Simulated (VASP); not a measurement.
# CdTe (Imm2) in VASP: further runs, part 3 of 3

VASP 6.6.1.

### 5 Single point, PBEsol (strain +0.0100 x Voigt [0, 0, 0, 1, 0, 0])

INCAR reads:

```
PREC = Accurate
ENCUT = 500
EDIFF = 1E-6
ISMEAR = 0
SIGMA = 0.05
LREAL = False
LASPH = True
NELM = 120
ALGO = Normal
ISIF = 2
LWAVE = False
LCHARG = False
GGA = PS
NBANDS = 16
GGA_COMPAT = False
```

KPOINTS reads:

```
regular mesh
0
Gamma
  8 8 8
```

POSCAR reads:

```
CdTe
1.0
    0.0000000000      3.2608948846      3.2608948846
    3.2446715270      0.0162233576      3.2446715270
    3.2446715270      3.2446715270      0.0162233576
Cd Te
1 1
Direct
    0.0000000000      0.0000000000      0.0000000000
    0.7500000000      0.7500000000      0.7500000000
```

Potentials or basis: VASP PAW PBE potentials, release 64 (Cd, Te).

On the command line:

```sh
> cat potpaw_PBE.64/Cd/POTCAR potpaw_PBE.64/Te/POTCAR > POTCAR
> mpirun -np 1 vasp_std > vasp.out
```

OUTCAR:

```text
PREC = Accurate
   ENCUT = 500
   EDIFF = 1E-6
   ISMEAR = 0
   LREAL = False
   LASPH = True
   NELM = 120
   ISIF = 2
   GGA = PS

 ion  position               nearest neighbor table
   1  0.000  0.000  0.000-   2 2.80   2 2.80   2 2.82   2 2.82
   2  0.750  0.750  0.750-   1 2.80   1 2.80   1 2.82   1 2.82

  LATTYP: Found a body centered orthorhombic cell.
 ALAT       =     4.5657151866
 B/A-ratio  =     1.0100502512
 C/A-ratio  =     1.4213201632

  Lattice vectors:

 A1 = (  -3.2446715270,   3.2446715270,   0.0162233576)
[... 627 lines left out ...]
      4      -5.8732      2.00000
      5      -5.7841      2.00000
      6      -5.6298      2.00000
[... 8 lines left out ...]
     15      12.4474      0.00000
     16      13.0109      0.00000

 [... further k-points ...]
[... 5 lines left out ...]
  --------------------------------------------------------------------------------------
  -------------------------------------------------------------------------------------
  Total        0.0714375      0.0719931      0.0719931      0.0000000     -0.1617995      0.0000000
  in kB        1.6753500      1.6883785      1.6883785      0.0000000     -3.7945166      0.0000000
  external PRESSURE =       1.6840357 kB  Pullay stress =       0.0000000 kB

 VOLUME and BASIS-vectors are now :
 -----------------------------------------------------------------------------
  energy-cutoff  :      500.00
  volume of cell :       68.32
      direct lattice vectors                 reciprocal lattice vectors
     0.000000000  3.260894885  3.260894885    -0.154098803  0.153332143  0.153332143
     3.244671527  0.016223358  3.244671527     0.154098803 -0.154873169  0.154873169
     3.244671527  3.244671527  0.016223358     0.154098803  0.154873169 -0.154873169

 POSITION                                       TOTAL-FORCE (eV/Angst)
 -----------------------------------------------------------------------------------
      0.00000      0.00000      0.00000        -0.058867     -0.000000     -0.000000
      4.86701      4.89134      4.89134         0.058867      0.000000      0.000000
 -----------------------------------------------------------------------------------
    total drift:                               -0.000074     -0.000000     -0.000000

  FREE ENERGIE OF THE ION-ELECTRON SYSTEM (eV)
  ---------------------------------------------------
  free  energy   TOTEN  =        -5.4886380719 eV

  energy  without entropy=       -5.4886380719  energy(sigma->0) =       -5.48863807
```

OSZICAR:

```text
N       E                     dE             d eps       ncg     rms          rms(c)
DAV:   1     0.973001419910E+02    0.97300E+02   -0.81248E+03  3080   0.946E+02
DAV:   2    -0.219424474271E+01   -0.99494E+02   -0.94650E+02  3680   0.231E+02
DAV:   3    -0.571069053181E+01   -0.35164E+01   -0.35112E+01  3680   0.454E+01
DAV:   4    -0.574381659105E+01   -0.33126E-01   -0.33125E-01  4640   0.385E+00
DAV:   5    -0.574392808793E+01   -0.11150E-03   -0.11150E-03  3808   0.188E-01    0.541E+00
DAV:   6    -0.550727454074E+01    0.23665E+00   -0.43502E-01  3720   0.828E+00    0.451E+00
DAV:   7    -0.548951612941E+01    0.17758E-01   -0.99335E-02  3792   0.208E+00    0.183E+00
DAV:   8    -0.548861394892E+01    0.90218E-03   -0.99008E-03  3320   0.113E+00    0.473E-01
DAV:   9    -0.548858879209E+01    0.25157E-04   -0.75290E-04  3592   0.296E-01    0.110E-01
DAV:  10    -0.548861708697E+01   -0.28295E-04   -0.10407E-04  3752   0.947E-02    0.537E-02
DAV:  11    -0.548864001036E+01   -0.22923E-04   -0.45426E-05  3424   0.397E-02    0.371E-02
DAV:  12    -0.548863821340E+01    0.17970E-05   -0.35900E-06  3728   0.131E-02    0.195E-02
DAV:  13    -0.548863807189E+01    0.14151E-06   -0.47199E-07  2712   0.340E-03
   1 F= -.54886381E+01 E0= -.54886381E+01  d E =-.138850E-15
```

stdout:

```text
POSCAR found type information on POSCAR CdTe
 POSCAR found :  2 types and       2 ions
 scaLAPACK will be used
 -----------------------------------------------------------------------------
|                                                                             |
|                                                                             |
|     You enforced a specific xc type in the INCAR file but a different       |
|     I HOPE YOU KNOW WHAT YOU ARE DOING!                                     |
|                                                                             |
 -----------------------------------------------------------------------------

 LDA part: xc-table for (Slater+PW92), standard interpolation
 POSCAR, INCAR and KPOINTS ok, starting setup
 FFT: planning ... GRIDC
 FFT: planning ... GRID_SOFT
 FFT: planning ... GRID
 WAVECAR not read
 entering main loop
```

It took 2.2 min on 1 thread of AMD EPYC 9R45 (Zen 5), shared host; peak memory 0.23 GiB.

Results:

* Free energy: -5.4886 eV
* Pressure: 0.2 GPa
* Largest force: 0.059 eV/Å
* Band gap on the k mesh: 0.64 eV

Forces in eV/Å, atoms in the order of the input:
```
Cd  -0.059  0.000  0.000
Te   0.059  0.000  0.000
```

Levels at points of the mesh, in eV from the valence-band top:
```csv
k point,band 7,band 8,band 9,band 10,band 11,band 12
"(0.00, 0.00, 0.00)",-0.03,-0.02,0.00,0.64,4.48,4.53
"(0.50, 0.00, 0.00)",-4.46,-0.78,-0.77,1.74,5.10,5.16
"(0.00, 0.50, 0.00)",-4.47,-0.81,-0.81,1.69,5.07,5.13
"(0.50, 0.50, 0.00)",-4.35,-1.89,-1.89,2.48,2.58,8.67
"(0.00, 0.50, 0.50)",-4.35,-1.93,-1.85,2.47,2.60,8.69
```

Caveat: the cell differs from its parent crystal (strain +0.0100 x Voigt [0, 0, 0, 1, 0, 0]); the PAW data sets were made with another functional, which shifts forces and pressure a little; spin-orbit coupling is left out, which moves the levels of the heavy elements.

### 6 Single point, PBEsol (strain +0.0350 x Voigt [0, 0, 0, 1, 0, 0])

INCAR reads:

```
PREC = Accurate
ENCUT = 500
EDIFF = 1E-6
ISMEAR = 0
SIGMA = 0.05
LREAL = F
LASPH = T
NELM = 120
ALGO = Normal
ISIF = 2
LWAVE = F
LCHARG = F
GGA = PS
NBANDS = 16
GGA_COMPAT = F
```

KPOINTS reads:

```
Automatic mesh
0
Gamma
  8 8 8
```

POSCAR reads:

```
CdTe
1.0
    0.0000000000      3.3014532787      3.3014532787
    3.2446715270      0.0567817517      3.2446715270
    3.2446715270      3.2446715270      0.0567817517
Cd Te
1 1
Direct
    0.0000000000      0.0000000000      0.0000000000
    0.7500000000      0.7500000000      0.7500000000
```

Potentials or basis: VASP PAW PBE potentials, release 64 (Cd, Te).

On the command line:

```sh
> cat potpaw_PBE.64/Cd/POTCAR potpaw_PBE.64/Te/POTCAR > POTCAR
> mpirun -np 1 vasp_std > vasp.out
```

It took 1.7 min on 1 thread of AMD EPYC 9R45 (Zen 5), shared host; peak memory 0.23 GiB.

The run converged. Its results:

```
Free energy            : -5.4795 eV
Pressure               : 0.2 GPa
Largest force          : 0.207 eV/Å
Band gap on the k mesh : 0.60 eV
```

Forces in eV/Å, atoms in the order of the input:
```
Cd  -0.207  0.000  0.000
Te   0.207  0.000  0.000
```

Stress tensor (GPa, compression positive):
```
 0.23  0.00  0.00
 0.00  0.25 -1.33
 0.00 -1.33  0.25
```

Levels at points of the mesh, in eV from the valence-band top:
| k point | band 5 | band 6 | band 7 | band 8 | band 9 | band 10 | band 11 | band 12 | band 13 | band 14 |
| --- | --- | --- | --- | --- | --- | --- | --- | --- | --- | --- |
| (0.00, 0.00, 0.00) | -8.04 | -8.04 | -0.11 | -0.08 | 0.00 | 0.60 | 4.31 | 4.50 | 4.69 | 7.25 |
| (0.50, 0.00, 0.00) | -8.03 | -7.71 | -4.50 | -0.79 | -0.76 | 1.75 | 5.04 | 5.23 | 6.88 | 8.39 |
| (0.00, 0.50, 0.00) | -8.03 | -7.68 | -4.53 | -0.90 | -0.89 | 1.59 | 4.93 | 5.12 | 6.86 | 8.50 |
| (0.50, 0.50, 0.00) | -8.01 | -7.56 | -4.39 | -1.93 | -1.93 | 2.44 | 2.54 | 8.48 | 8.97 | 9.17 |
| (0.00, 0.50, 0.50) | -8.01 | -7.56 | -4.39 | -2.06 | -1.80 | 2.32 | 2.67 | 8.65 | 8.98 | 9.02 |

Caveat: the cell differs from its parent crystal (strain +0.0350 x Voigt [0, 0, 0, 1, 0, 0]); the PAW data sets were made with another functional, which shifts forces and pressure a little; spin-orbit coupling is left out, which moves the levels of the heavy elements.

### 7 Overview

| cell | gap on the mesh (eV) | pressure (GPa) | largest force (eV/Å) |
| --- | --- | --- | --- |
| a = 4.497, b = 4.589, c = 4.589 Å, angles 61.3, 60.7, 60.7°, 2 atoms | 0.59 | 0.3 | 0.24 |
| a = 4.657, b = 4.589, c = 4.589 Å, angles 59.0, 59.5, 59.5°, 2 atoms | 0.61 | 0.2 | 0.18 |
| a = 4.543, b = 4.589, c = 4.589 Å, angles 60.7, 60.3, 60.3°, 2 atoms | 0.62 | 0.2 | 0.12 |
| a = 4.612, b = 4.589, c = 4.589 Å, angles 59.7, 59.8, 59.8°, 2 atoms | 0.64 | 0.2 | 0.06 |
| a = 4.669, b = 4.589, c = 4.589 Å, angles 58.8, 59.4, 59.4°, 2 atoms | 0.60 | 0.2 | 0.21 |

Alike in all rows: task single point; level PBEsol; potentials or basis VASP PAW PBE potentials, release 64 (Cd, Te); no spin polarisation; k mesh 8 × 8 × 8; cutoff (eV) 500; smearing gaussian 0.05 eV.

Caveats: the PAW data sets were made with another functional, which shifts forces and pressure a little; spin-orbit coupling is left out, which moves the levels of the heavy elements.

Absolute energies hang on the potentials; compare differences alone.
